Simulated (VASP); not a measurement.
# Al12Pt in VASP: a series of runs, part 2 of 2

VASP 6.6.1. The steps go on from the part before.

### 4 Single point, PBE

INCAR

```
SYSTEM = Al12Pt
ALGO = Normal
DIPOL = 0.5 0.5 0.329
EDIFF = 1E-6
ENCUT = 520
GGA = PE
IDIPOL = 3
ISIF = 2
ISMEAR = 0
LASPH = .True.
LCHARG = .False.
LDIPOL = .True.
LREAL = .False.
LWAVE = .False.
NBANDS = 35
NELM = 100
PREC = Accurate
SIGMA = 0.1
```

KPOINTS

```
k-points
0
Gamma
  6 6 1
  0 0 0
```

POSCAR

```
Al12Pt
1.0
    5.7135165837      0.0000000000      0.0000000000
   -2.8567582918      4.9480505064      0.0000000000
    0.0000000000      0.0000000000     20.1013782055
Al Pt
12 1
Direct
    0.3333333333      0.1666666667      0.1989913308
    0.3333333333      0.6666666667      0.1989913308
    0.8333333333      0.1666666667      0.1989913308
    0.8333333333      0.6666666667      0.1989913308
    0.1666666667      0.3333333333      0.3134471548
    0.1666666667      0.8333333333      0.3134471548
    0.6666666667      0.3333333333      0.3134471548
    0.6666666667      0.8333333333      0.3134471548
    0.0000000000      0.0000000000      0.4278999240
    0.0000000000      0.5000000000      0.4278999240
    0.5000000000      0.0000000000      0.4278999240
    0.5000000000      0.5000000000      0.4278999240
    0.0833333333      0.3333333333      0.5183061044
```

Potentials or basis: VASP PAW PBE potentials, release 64 (Al, Pt).

Run with:

```bash
> cat potpaw_PBE.64/Al/POTCAR potpaw_PBE.64/Pt/POTCAR > POTCAR
> mpirun -np 1 vasp_std > vasp.out
```

OUTCAR:

```text
SYSTEM = Al12Pt
   EDIFF = 1E-6
   ENCUT = 520
   GGA = PE
   ISIF = 2
   ISMEAR = 0
   LASPH = .True.
   LREAL = .False.
   NELM = 100
   PREC = Accurate

 ion  position               nearest neighbor table
   1  0.333  0.167  0.199-   5 2.83   6 2.83   7 2.83   2 2.86   2 2.86   3 2.86   3 2.86   4 2.86
                             4 2.86
   2  0.333  0.667  0.199-   6 2.83   5 2.83   8 2.83   1 2.86   1 2.86   4 2.86   4 2.86   3 2.86
                             3 2.86
   3  0.833  0.167  0.199-   7 2.83   8 2.83   5 2.83   4 2.86   4 2.86   1 2.86   1 2.86   2 2.86
                             2 2.86
   4  0.833  0.667  0.199-   8 2.83   7 2.83   6 2.83   3 2.86   3 2.86   2 2.86   2 2.86   1 2.86
                             1 2.86
   5  0.167  0.333  0.313-   9 2.83  12 2.83  10 2.83   1 2.83   2 2.83   3 2.83   6 2.86   6 2.86
                             7 2.86   7 2.86   8 2.86   8 2.86
   6  0.167  0.833  0.313-  10 2.83  11 2.83   9 2.83   2 2.83   1 2.83   4 2.83   5 2.86   5 2.86
                             8 2.86   8 2.86   7 2.86   7 2.86
   7  0.667  0.333  0.313-  11 2.83  10 2.83  12 2.83   3 2.83   4 2.83   1 2.83   8 2.86   8 2.86
                             5 2.86   5 2.86   6 2.86   6 2.86
   8  0.667  0.833  0.313-  12 2.83   9 2.83  11 2.83   4 2.83   3 2.83   2 2.83   7 2.86   7 2.86
[... 990 lines left out ...]
  -------------------------------------------------------------------------------------
  Total       -2.2624823     -2.0641445      0.1799236     -1.2132381     -1.6134858      2.5247331
  in kB       -6.3787021     -5.8195210      0.5072655     -3.4205282     -4.5489617      7.1180759
  external PRESSURE =      -3.8969858 kB  Pullay stress =       0.0000000 kB

 VOLUME and BASIS-vectors are now :
 -----------------------------------------------------------------------------
  energy-cutoff  :      520.00
  volume of cell :      568.28
      direct lattice vectors                 reciprocal lattice vectors
     5.713516584  0.000000000  0.000000000     0.175023558  0.101049898  0.000000000
    -2.856758292  4.948050506  0.000000000     0.000000000  0.202099796  0.000000000
     0.000000000  0.000000000 20.101378206     0.000000000  0.000000000  0.049747833

 POSITION                                       TOTAL-FORCE (eV/Angst)
 -----------------------------------------------------------------------------------
      1.42838      0.82468      4.00000         0.070813     -0.030278     -0.048949
     -0.00000      3.29870      4.00000         0.029902      0.101898     -0.023700
      4.28514      0.82468      4.00000        -0.095092     -0.081214      0.012517
      2.85676      3.29870      4.00000        -0.011445      0.008565     -0.111243
      0.00000      1.64935      6.30072         0.040417      0.004395      0.177491
     -1.42838      4.12338      6.30072         0.029066      0.023505     -0.008821
      2.85676      1.64935      6.30072        -0.015145     -0.028621      0.036539
      1.42838      4.12338      6.30072        -0.023332      0.003541      0.046041
      0.00000      0.00000      8.60138         0.008428     -0.098518      0.549532
     -1.42838      2.47403      8.60138        -1.180868      1.013945     -1.272093
      2.85676      0.00000      8.60138        -0.018668      0.048491     -0.015750
      1.42838      2.47403      8.60138        -0.247954     -0.078617      0.662713
     -0.47613      1.64935     10.41867         1.413877     -0.887091     -0.004278
 -----------------------------------------------------------------------------------
    total drift:                                0.000007     -0.000029      0.000066

  FREE ENERGIE OF THE ION-ELECTRON SYSTEM (eV)
  ---------------------------------------------------
  free  energy   TOTEN  =       -48.1250846533 eV

  energy  without entropy=      -48.1087523148  energy(sigma->0) =      -48.11691848

 vacuum level on the upper side and lower side of the slab         4.625         4.445
```

OSZICAR:

```text
N       E                     dE             d eps       ncg     rms          rms(c)
DAV:   1     0.177112215452E+03    0.17711E+03   -0.14667E+04  1400   0.964E+02
DAV:   2    -0.328187758927E+02   -0.20993E+03   -0.19601E+03  1883   0.162E+02
DAV:   3    -0.506353515052E+02   -0.17817E+02   -0.16367E+02  1837   0.412E+01
[... 17 lines left out ...]
DAV:  21    -0.481250213270E+02   -0.23101E-04   -0.16962E-06  1344   0.814E-03    0.188E-03
DAV:  22    -0.481250701065E+02   -0.48779E-04   -0.65753E-06  1395   0.639E-03    0.126E-03
DAV:  23    -0.481250778594E+02   -0.77529E-05   -0.92473E-07  1324   0.397E-03    0.970E-04
DAV:  24    -0.481250837179E+02   -0.58585E-05   -0.10098E-06  1305   0.294E-03    0.520E-04
DAV:  25    -0.481250846533E+02   -0.93546E-06   -0.11512E-07  1200   0.112E-03
   1 F= -.48125085E+02 E0= -.48116918E+02  d E =-.163323E-01
```

stdout:

```text
POSCAR found type information on POSCAR AlPt
 POSCAR found :  2 types and      13 ions
 scaLAPACK will be used
 LDA part: xc-table for (Slater+PW92), standard interpolation
 POSCAR, INCAR and KPOINTS ok, starting setup
 FFT: planning ... GRIDC
 FFT: planning ... GRID_SOFT
 FFT: planning ... GRID
 WAVECAR not read
 entering main loop
```

Run time: 12 min. Hardware: 1 thread of Intel Xeon Platinum 8259CL at 2.50GHz (Skylake/Cascade Lake), shared host; peak memory 0.75 GiB.

What came out:

```yaml
Free_energy: -48.1251 eV
Largest_force: 2.010 eV/Å
Band_gap_on_the_k_mesh: zero (bands 23 and 24 overlap by 0.78 eV)
```

Forces on the atoms (eV/Å):
```
Al   0.071 -0.030 -0.049
Al   0.030  0.102 -0.024
Al  -0.095 -0.081  0.013
Al  -0.011  0.009 -0.111
Al   0.040  0.004  0.177
Al   0.029  0.024 -0.009
Al  -0.015 -0.029  0.037
Al  -0.023  0.004  0.046
Al   0.008 -0.099  0.550
Al  -1.181  1.014 -1.272
Al  -0.019  0.048 -0.016
Al  -0.248 -0.079  0.663
Pt   1.414 -0.887 -0.004
```

Levels at points of the mesh, in eV from the Fermi level:
```csv
k point,band 20,band 21,band 22,band 23,band 24,band 25,band 26,band 27
"(0.00, 0.00, 0.00)",-1.99,-1.96,-0.90,-0.34,-0.05,0.01,0.12,0.18
"(0.50, 0.00, 0.00)",-0.48,-0.45,-0.16,-0.10,0.41,1.03,1.08,1.30
"(0.00, 0.50, 0.00)",-0.47,-0.45,-0.17,-0.11,0.40,1.01,1.10,1.28
"(0.50, 0.50, 0.00)",-0.46,-0.45,-0.16,-0.09,0.39,1.04,1.08,1.25
```

Caveat: spin-orbit coupling is left out, which moves the levels of the heavy elements.

### 5 Single point, PBE

INCAR

```
SYSTEM = Al12Pt
ALGO = Normal
DIPOL = 0.5 0.5 0.329
EDIFF = 1E-6
ENCUT = 520
GGA = PE
IDIPOL = 3
ISIF = 2
ISMEAR = 0
LASPH = .TRUE.
LCHARG = .FALSE.
LDIPOL = .TRUE.
LREAL = .FALSE.
LWAVE = .FALSE.
NBANDS = 35
NELM = 80
PREC = Accurate
SIGMA = 0.1
```

KPOINTS

```
k-points
0
G
  6 6 1
  0 0 0
```

POSCAR: that of step 4 with these lines changed.

```diff
@@ -20,2 +20,2 @@
     0.5000000000      0.5000000000      0.4278999240
-    0.0833333333      0.3333333333      0.5183061044
+    0.2500000000      0.1666666667      0.5183323939
```

Run with:

```bash
> cat potpaw_PBE.64/Al/POTCAR potpaw_PBE.64/Pt/POTCAR > POTCAR
> mpirun -np 1 vasp_std > vasp.out
```

Wall time 14 min (1 thread of Intel Xeon Platinum 8375C at 2.90GHz (Ice Lake), shared host); peak memory 0.75 GiB.

The run converged. Its results:

```
Free energy            : -48.1525 eV
Largest force          : 2.016 eV/Å
Band gap on the k mesh : zero (bands 23 and 24 overlap by 0.83 eV)
```

Forces on the atoms (eV/Å):
```
Al   0.060  0.003  0.051
Al  -0.016  0.009 -0.081
Al  -0.043  0.016 -0.081
Al  -0.001 -0.028 -0.102
Al  -0.070  0.049  0.127
Al   0.015 -0.065  0.101
Al   0.050  0.020  0.074
Al  -0.019  0.002 -0.072
Al  -1.220 -1.019 -1.240
Al   0.017 -0.044 -0.013
Al  -0.206  0.028  0.672
Al  -0.029  0.153  0.568
Pt   1.462  0.874 -0.003
```

Levels at points of the mesh, in eV from the Fermi level:
| k point | band 19 | band 20 | band 21 | band 22 | band 23 | band 24 | band 25 | band 26 | band 27 | band 28 |
| --- | --- | --- | --- | --- | --- | --- | --- | --- | --- | --- |
| (0.00, 0.00, 0.00) | -2.10 | -2.02 | -1.92 | -0.90 | -0.20 | -0.07 | -0.01 | 0.16 | 0.23 | 0.35 |
| (0.50, 0.00, 0.00) | -1.33 | -0.46 | -0.44 | -0.19 | -0.18 | 0.45 | 0.99 | 1.19 | 1.35 | 1.54 |
| (0.00, 0.50, 0.00) | -1.36 | -0.47 | -0.44 | -0.17 | -0.15 | 0.45 | 1.04 | 1.14 | 1.32 | 1.57 |
| (0.50, 0.50, 0.00) | -1.34 | -0.47 | -0.45 | -0.17 | -0.13 | 0.46 | 1.07 | 1.11 | 1.34 | 1.58 |

Caveat: spin-orbit coupling is left out, which moves the levels of the heavy elements.

### 6 The runs side by side

```csv
cell,gap on the mesh (eV),largest force (eV/Å)
"as given, atomic positions A",none,2.14
"as given, atomic positions B",none,1.42
"as given, atomic positions C",none,2.01
"as given, atomic positions D",none,2.02
```

Alike in all rows: task single point; level PBE; potentials or basis VASP PAW PBE potentials, release 64 (Al, Pt); no spin polarisation; k mesh 6 × 6 × 1; cutoff (eV) 520; smearing gaussian 0.1 eV.

Caveats: spin-orbit coupling is left out, which moves the levels of the heavy elements.

Total energies depend on the potentials used, so only differences within one code and one set of settings carry meaning.
